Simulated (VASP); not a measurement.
Here is a VASP 6.6.1 calculation.

File INCAR:

```
SYSTEM = SnO
  PREC = Accurate
  ENCUT = 520
  EDIFF = 1E-6
  ISMEAR = 0
  SIGMA = 0.05
  LREAL = .False.
  LASPH = .True.
  NELM = 120
  ALGO = Normal
  ISIF = 2
  LWAVE = .False.
  LCHARG = .False.
  LDIPOL = .True.
  IDIPOL = 3
  DIPOL = 0.5 0.5 0.388
  GGA = PE
  IVDW = 12
  NBANDS = 50
  GGA_COMPAT = .False.
  NELMDL = -8
```

The input KPOINTS:

```
Automatic mesh
0
Gamma
  7 7 1
  0 0 0
```

POSCAR

```
SnO
1.0
    3.8201710175      0.0000000000      0.0000000000
    0.0000000000      3.8201710175      0.0000000000
    0.0000000000      0.0000000000     22.2260715637
Sn O
4 4
Direct
    0.5000000000      0.0000000000      0.2024649290
    0.0000000000      0.5000000000      0.3087831227
    0.1250000000      0.6250000000      0.4662558452
   -0.3750000000      1.1250000000      0.5725740389
    0.0000000000      0.0000000000      0.2556240258
    0.5000000000      0.5000000000      0.2556240258
   -0.3750000000      0.6250000000      0.5194149420
    0.1250000000      1.1250000000      0.5194149420
```

Potentials or basis: VASP PAW PBE potentials, release 64 (Sn_d, O).

Run with:

```console
$ cat potpaw_PBE.64/Sn_d/POTCAR potpaw_PBE.64/O/POTCAR > POTCAR
$ mpirun -np 1 vasp_std > vasp.out
```

Predict the dispersion energy per atom.

-0.163 eV.

What does it give for the band gap on the k mesh?

1.77 eV (least direct gap 1.99 eV).

Predict the largest force.

0.463 eV/Å.

Forces on the atoms (eV/Å):
```
Sn  -0.018 -0.018 -0.074
Sn  -0.129 -0.129 -0.426
Sn   0.129  0.129  0.426
Sn   0.018  0.018  0.074
O    0.036 -0.090 -0.019
O   -0.090  0.036 -0.019
O    0.090 -0.036  0.019
O   -0.036  0.090  0.019
```

Caveat: the cell differs from its parent crystal (layers slid over each other); spin-orbit coupling is left out, which moves the levels of the heavy elements.

The PBE+D3(BJ) single point behind this (8 atoms in its input) took 7.8 min (wall time) on one MPI rank of virtual AMD Turin. The host was shared with other jobs.
